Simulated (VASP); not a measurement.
# Zn (I4/mmm) in VASP: a series of runs

The runs below take Zn through single point, with PBEsol.

Everything below comes from runs of VASP 6.6.1. Logs are shortened: lines on timing, memory, paths and dates and some standing lists are left out, and cuts for length are marked.

**1. The cell of the first run**

Symmetry: I4/mmm, No. 139, tetragonal system. Conventional cell: a = 2.719 Å, b = 2.719 Å, c = 3.838 Å, α = 90.00°, β = 90.00°, γ = 90.00°. Zn (site symmetry 4/mmm) has 12 Zn at 2.72 Å within 3.6 Å.

This isn't the form of Zn at room conditions, which is hcp.

**2. Single point, PBEsol**

INCAR

```
ALGO = Normal ; EDIFF = 1E-6
ENCUT = 500 ; GGA = PS
GGA_COMPAT = False ; ISIF = 2
ISMEAR = 0 ; LASPH = True
LCHARG = True ; LELF = True
LREAL = False ; LVHAR = True
LWAVE = False ; NBANDS = 12
NELM = 120 ; PREC = Accurate
SIGMA = 0.1
```

KPOINTS

```
k-points
0
Gamma
  8 8 8
```

POSCAR

```
Zn
1.0
   -1.3594726926      1.3594726926      1.9188209387
    1.3594726926     -1.3594726926      1.9188209387
    1.3594726926      1.3594726926     -1.9188209387
Zn
1
Direct
    0.0000000000      0.0000000000      0.0000000000
```

Potentials or basis: VASP PAW PBE potentials, release 64 (Zn).

Command:

```sh
> cat potpaw_PBE.64/Zn/POTCAR > POTCAR
> mpirun -np 1 vasp_std > vasp.out
```

OUTCAR:

```text
EDIFF = 1E-6
   ENCUT = 500
   GGA = PS
   ISIF = 2
   ISMEAR = 0
   LASPH = True
   LREAL = False
   NELM = 120
   PREC = Accurate

 ion  position               nearest neighbor table
   1  0.000  0.000  0.000-

  LATTYP: Found a body centered tetragonal cell.
 ALAT       =     2.7189453852
 C/A-ratio  =     1.4114450030

  Lattice vectors:

 A1 = (  -1.3594726926,   1.3594726926,   1.9188209387)
 A2 = (   1.3594726926,  -1.3594726926,   1.9188209387)
 A3 = (   1.3594726926,   1.3594726926,  -1.9188209387)

Analysis of symmetry for initial positions (statically):
=====================================================================
 Subroutine PRICEL returns:
 Original cell was already a primitive cell.

 Routine SETGRP: Setting up the symmetry group for a
 body centered tetragonal supercell.

 Subroutine GETGRP returns: Found 16 space group operations
 (whereof 16 operations were pure point group operations)
 out of a pool of 16 trial point group operations.

The static configuration has the point symmetry D_4h.

Analysis of symmetry for dynamics (positions and initial velocities):
=====================================================================
 Subroutine PRICEL returns:
 Original cell was already a primitive cell.

 Routine SETGRP: Setting up the symmetry group for a
 body centered tetragonal supercell.

 Subroutine GETGRP returns: Found 16 space group operations
 (whereof 16 operations were pure point group operations)
 out of a pool of 16 trial point group operations.

The dynamic configuration has the point symmetry D_4h.

 Subroutine INISYM returns: Found 16 space group operations
 (whereof 16 operations are pure point group operations),
 and found     1 'primitive' translations

----------------------------------------------------------------------------------------

                                     Primitive cell

  volume of cell :      14.1852

  direct lattice vectors                    reciprocal lattice vectors
    -1.359472693  1.359472693  1.918820939     0.000000000  0.367789660  0.260576685
     1.359472693 -1.359472693  1.918820939     0.367789660  0.000000000  0.260576685
     1.359472693  1.359472693 -1.918820939     0.367789660  0.367789660  0.000000000

  length of vectors
     2.716285294  2.716285294  2.716285294     0.450743212  0.450743212  0.520133126

  position of ions in fractional coordinates (direct lattice)
     0.000000000  0.000000000  0.000000000

  ion indices of the primitive-cell ions
   primitive index   ion index
                 1           1

----------------------------------------------------------------------------------------

 KPOINTS: k-points

Automatic generation of k-mesh.
 Grid dimensions read from file:
 generate k-points for:    8    8    8

 Generating k-lattice:

  Cartesian coordinates                     Fractional coordinates (reciprocal lattice)
     0.000000000  0.045973708  0.032572086     0.125000000 -0.000000000  0.000000000
     0.045973708  0.000000000  0.032572086    -0.000000000  0.125000000  0.000000000
     0.045973708  0.045973708  0.000000000     0.000000000  0.000000000  0.125000000

  Length of vectors
     0.056342902  0.056342902  0.065016641

  Shift w.r.t. Gamma in fractional coordinates (k-lattice)
     0.000000000  0.000000000  0.000000000

 Subroutine IBZKPT returns following result:
 ===========================================

 Found     59 irreducible k-points:

 Following reciprocal coordinates:
            Coordinates               Weight
  0.000000  0.000000  0.000000      1.000000
  0.125000 -0.000000  0.000000      8.000000
  0.250000 -0.000000  0.000000      8.000000
  0.375000 -0.000000  0.000000      8.000000
  0.500000 -0.000000  0.000000      4.000000
  0.125000  0.125000  0.000000      8.000000
[... 16 lines left out ...]
  0.250000  0.125000  0.125000     16.000000
  0.375000  0.125000  0.125000      8.000000
 [... further k-points ...]
   k-points           NKPTS =     59   k-points in BZ     NKDIM =     59   number of bands    NBANDS=     12
   number of dos      NEDOS =    301   number of ions     NIONS =      1
   total plane-waves  NPLWV =   8000
   dimension x,y,z NGX =    20 NGY =   20 NGZ =   20
   dimension x,y,z NGXF=    40 NGYF=   40 NGZF=   40
   ions per type =               1
   NGX,Y,Z   is equivalent  to a cutoff of  12.24, 12.24, 12.24 a.u.
   NGXF,Y,Z  is equivalent  to a cutoff of  24.48, 24.48, 24.48 a.u.
 SYSTEM =  unknown system
   PREC   = accura    normal or accurate (medium, high low for compatibility)
   ISTART =      0    job   : 0-new  1-cont  2-samecut
   ICHARG =      2    charge: 1-file 2-atom 10-const
   ISPIN  =      1    spin polarized calculation?
   LNONCOLLINEAR =      F non collinear calculations
   LSORBIT =      F    spin-orbit coupling
   LASPH  =      T    aspherical Exc in radial PAW
   ENCUT  =  500.0 eV  36.75 Ry    6.06 a.u.   4.95  4.95  4.95*2*pi/ulx,y,z
   NELM   =    120;   NELMIN=  2; NELMDL= -5     # of ELM steps
   EDIFF  = 0.1E-05   stopping-criterion for ELM
   LREAL  =      F    real-space projection
   EDIFFG = 0.1E-04   stopping-criterion for IOM
   NSW    =      0    number of steps for IOM
   IBRION =     -1    ionic relax: 0-MD 1-quasi-New 2-CG
   NFREE  =      0    steps in history (QN), initial steepest desc. (CG)
   ISIF   =      2    stress and relaxation
   ISYM   =      2    0-nonsym 1-usesym 2-fastsym
   POTIM  = 0.5000    time-step for ionic-motion
   TEBEG  =    0.0;   TEEND  =   0.0 temperature during run
   PSTRESS=    0.0 pullay stress
   NELECT =      12.0000    total number of electrons
   NUPDOWN=      -1.0000    fix difference up-down
   EMIN   =  10.00;   EMAX   =-10.00  energy-range for DOS
   EFERMI =   0.00;   METHOD = LEGACY
   ISMEAR =     0;   SIGMA  =   0.10  broadening in eV -4-tet -1-fermi 0-gaus
   EFERMI_NEDOS =   21; number of points for ismear=-14 and -15
   IALGO  =     38    algorithm
   IMIX   =      4    mixing-type and parameters
     AMIX     =   0.40;   BMIX     =  1.00
     AMIX_MAG =   1.60;   BMIX_MAG =  1.00
  volume/ion in A,a.u.               =      14.19        95.73
  Fermi-wavevector in a.u.,A,eV,Ry     =   1.548306  2.925874 32.616583  2.397251
  Thomas-Fermi vector in A             =   2.653275
   LORBIT       =      0    0 simple, 1 ext, 2 COOP (PROOUT), +10 PAW based schemes
   GGA     = PS    functional components
   LHFCALC =     F    Hartree Fock is set to
   AEXX    =    0.0000 exact exchange contribution
   IVDW    =     0    specifies the selected vdW correction
   LEPSILON=     F    determine dielectric tensor
   LRPA    =     F    only Hartree local field effects (RPA)
 non-spin polarized calculation
 Gauss-broadening in eV      SIGMA  =   0.10
  energy-cutoff  :      500.00
  volume of cell :       14.19
 maximum number of plane-waves:       370
   NGX =  9   NGY =  9   NGZ =  9

 number of electron      12.0000009 magnetization

 Free energy of the ion-electron system (eV)
  ---------------------------------------------------
  ext. energy  EPLUGINS =         0.00000000
  ---------------------------------------------------
  free energy    TOTEN  =        -1.55276026 eV

  energy without entropy =       -1.55119275  energy(sigma->0) =       -1.55197650

 E-fermi :   3.1021     XC(G=0): -12.0825

 val. band max:        2.9505459080   @ k =  -0.2500   0.5000   0.1250
 cond. band min:       3.1897496125   @ k =   0.5000   0.5000   0.1250
 fundamental gap:      0.2392037045
 Fermi energy:         3.1020652853

 k-point     1 :       0.0000    0.0000    0.0000
  band No.  band energies     occupation
      1      -7.5190      2.00000
      2      -4.3714      2.00000
      3      -4.3714      2.00000
      4      -4.3656      2.00000
      5      -3.9361      2.00000
      6      -3.9310      2.00000
      7      22.5913      0.00000
      8      22.5974      0.00000
      9      22.5974      0.00000
     10      22.8282      0.00000
     11      25.2878      0.00000
     12      25.2898      0.00000

 k-point     2 :       0.1250   -0.0000    0.0000
  band No.  band energies     occupation
      1      -7.0313      2.00000
      2      -4.4066      2.00000
      3      -4.3184      2.00000
      4      -4.3144      2.00000
      5      -3.9469      2.00000
      6      -3.9426      2.00000
      7      17.1274      0.00000
      8      21.4201      0.00000
      9      21.4299      0.00000
     10      22.6050      0.00000
     11      27.2962      0.00000
     12      27.3066      0.00000

 k-point     3 :       0.2500   -0.0000    0.0000
  band No.  band energies     occupation
      1      -5.7947      2.00000
      2      -4.2814      2.00000
      3      -4.2765      2.00000
      4      -4.2562      2.00000
      5      -3.8762      2.00000
      6      -3.8749      2.00000
      7      11.0534      0.00000
      8      20.1820      0.00000
      9      20.2096      0.00000
     10      22.1381      0.00000
     11      26.1341      0.00000
     12      26.2089      0.00000

 k-point     4 :       0.3750   -0.0000    0.0000
  band No.  band energies     occupation
      1      -5.2431      2.00000
      2      -4.3421      2.00000
      3      -4.3369      2.00000
      4      -3.7001      2.00000
      5      -3.6989      2.00000
      6      -2.4345      2.00000
      7       5.7621      0.00000
      8      19.5527      0.00000
      9      19.5991      0.00000
     10      21.5663      0.00000
     11      23.8712      0.00000
     12      23.9303      0.00000

 k-point     5 :       0.5000   -0.0000    0.0000
  band No.  band energies     occupation
      1      -5.2319      2.00000
      2      -4.3777      2.00000
      3      -4.3725      2.00000
      4      -3.6144      2.00000
      5      -3.6123      2.00000
      6       0.1939      2.00000
      7       2.1339      2.00000
      8      19.3970      0.00000
      9      19.4538      0.00000
     10      21.3074      0.00000
     11      23.0440      0.00000
     12      23.0934      0.00000
[... 228 lines left out ...]
      1      -5.1744      2.00000
      2      -5.0716      2.00000
      3      -3.6275      2.00000
      4      -3.5349      2.00000
      5      -3.5315      2.00000
      6       2.2040      2.00000
      7       5.3634      0.00000
      8      12.1590      0.00000
      9      12.1697      0.00000
     10      15.9463      0.00000
     11      17.4022      0.00000
     12      40.9474      0.00000

 k-point    22 :       0.1250    0.1250    0.1250
  band No.  band energies     occupation
      1      -4.9909      2.00000
      2      -4.6532      2.00000
      3      -4.3288      2.00000
      4      -3.9914      2.00000
      5      -3.8952      2.00000
      6      -3.0809      2.00000
      7      11.9801      0.00000
      8      12.4349      0.00000
      9      17.3825      0.00000
     10      22.2399      0.00000
     11      22.7310      0.00000
     12      28.2370      0.00000

 k-point    23 :       0.2500    0.1250    0.1250
  band No.  band energies     occupation
      1      -4.8198      2.00000
      2      -4.4961      2.00000
      3      -4.3578      2.00000
      4      -4.0235      2.00000
      5      -3.7193      2.00000
      6      -0.9246      2.00000
      7       6.9474      0.00000
      8      12.0217      0.00000
      9      14.6739      0.00000
     10      22.0108      0.00000
     11      25.3078      0.00000
     12      28.1476      0.00000

 k-point    24 :       0.3750    0.1250    0.1250
  band No.  band energies     occupation
      1      -4.8434      2.00000
      2      -4.5619      2.00000
      3      -4.1681      2.00000
      4      -4.1007      2.00000
      5      -3.6406      2.00000
      6       2.0915      2.00000
      7       2.9490      1.96958
      8      12.6337      0.00000
      9      13.0705      0.00000
     10      21.8864      0.00000
     11      24.9973      0.00000
     12      32.7452      0.00000

 [... further k-points ...]

------------------------ aborting loop because EDIFF is reached ----------------------------------------

  FORCE on cell =-STRESS in cart. coord.  units (eV):
  Direction    XX          YY          ZZ          XY          YZ          ZX
  --------------------------------------------------------------------------------------
  -------------------------------------------------------------------------------------
  Total        0.0357169      0.0357169      0.0537563      0.0000000      0.0000000      0.0000000
  in kB        4.0341221      4.0341221      6.0716214      0.0000000      0.0000000      0.0000000
  external PRESSURE =       4.7132885 kB  Pullay stress =       0.0000000 kB

 VOLUME and BASIS-vectors are now :
 -----------------------------------------------------------------------------
  energy-cutoff  :      500.00
  volume of cell :       14.19
      direct lattice vectors                 reciprocal lattice vectors
    -1.359472693  1.359472693  1.918820939     0.000000000  0.367789660  0.260576685
     1.359472693 -1.359472693  1.918820939     0.367789660  0.000000000  0.260576685
     1.359472693  1.359472693 -1.918820939     0.367789660  0.367789660  0.000000000

 POSITION                                       TOTAL-FORCE (eV/Angst)
 -----------------------------------------------------------------------------------
      0.00000      0.00000      0.00000         0.000000      0.000000      0.000000
 -----------------------------------------------------------------------------------
    total drift:                                0.000000     -0.000000      0.000000

  FREE ENERGIE OF THE ION-ELECTRON SYSTEM (eV)
  ---------------------------------------------------
  free  energy   TOTEN  =        -1.5527602575 eV

  energy  without entropy=       -1.5511927463  energy(sigma->0) =       -1.55197650
```

Wall time 9.5 s (1 thread of Intel Xeon 8481C, shared host); peak memory 0.13 GiB.

What came out:

```yaml
Free_energy: -1.5528 eV
Pressure: 0.5 GPa
Band_gap_on_the_k_mesh: zero (bands 6 and 7 overlap by 3.55 eV)
```

Levels at points of the mesh, in eV from the Fermi level:
| k point | band 4 | band 5 | band 6 | band 7 | band 8 | band 9 |
| --- | --- | --- | --- | --- | --- | --- |
| (0.00, 0.00, 0.00) | -7.47 | -7.04 | -7.03 | 19.49 | 19.50 | 19.50 |
| (0.50, 0.00, 0.00) | -6.72 | -6.71 | -2.91 | -0.97 | 16.29 | 16.35 |
| (0.50, 0.50, 0.00) | -6.64 | -6.63 | -0.90 | 2.26 | 9.06 | 9.07 |
| (0.50, 0.50, 0.50) | -6.63 | -6.63 | -0.86 | 2.31 | 9.02 | 9.02 |

Caveat: the PAW data sets were made with another functional, which shifts forces and pressure a little.

**3. Single point, PBEsol**

This run uses another cell than the first one, of 15.78 Å³/atom.

INCAR

```
SYSTEM = Zn
ALGO = Normal ; EDIFF = 1E-6
ENCUT = 500 ; GGA = PS
GGA_COMPAT = .FALSE. ; ISIF = 2
ISMEAR = 0 ; LASPH = .TRUE.
LCHARG = .TRUE. ; LELF = .TRUE.
LREAL = .FALSE. ; LVHAR = .TRUE.
LWAVE = .FALSE. ; NBANDS = 12
NELM = 120 ; PREC = Accurate
SIGMA = 0.1
```

KPOINTS

```
k-points
0
G
  10 10 10
  0 0 0
```

POSCAR

```
Zn
1.0
   -1.3739567912      1.3739567912      2.0902748231
    1.3739567912     -1.3739567912      2.0902748231
    1.3739567912      1.3739567912     -2.0902748231
Zn
1
Direct
    0.0000000000      0.0000000000      0.0000000000
```

Potentials or basis: VASP PAW PBE potentials, release 64 (Zn).

Command:

```sh
> cat potpaw_PBE.64/Zn/POTCAR > POTCAR
> mpirun -np 1 vasp_std > vasp.out
```

Run time: 9.8 s. Hardware: 1 thread of Intel Xeon 8481C, shared host; peak memory 0.14 GiB.

Results (log left out):

| Quantity | Value |
| --- | --- |
| Free energy | -1.5154 eV |
| Pressure | -6.8 GPa |
| Band gap on the k mesh | zero (bands 6 and 7 overlap by 3.11 eV) |

Stress tensor (GPa, compression positive):
```
 -5.03   0.00   0.00
  0.00  -5.03   0.00
  0.00   0.00 -10.37
```

Levels at points of the mesh, in eV from the Fermi level:
| k point | band 4 | band 5 | band 6 | band 7 | band 8 | band 9 |
| --- | --- | --- | --- | --- | --- | --- |
| (0.00, 0.00, 0.00) | -7.55 | -7.35 | -7.18 | 17.54 | 17.54 | 17.77 |
| (0.50, 0.00, 0.00) | -7.03 | -6.97 | -2.86 | -1.55 | 13.30 | 15.67 |
| (0.50, 0.50, 0.00) | -6.99 | -6.87 | -0.64 | 2.04 | 7.44 | 7.89 |
| (0.50, 0.50, 0.50) | -6.94 | -6.94 | -1.75 | 0.33 | 9.06 | 9.06 |

Caveat: the stress differs along the axes, from -10 to -5 GPa; the PAW data sets were made with another functional, which shifts forces and pressure a little.

The gap in the log of VASP goes by the Fermi energy; the results here count the filled bands.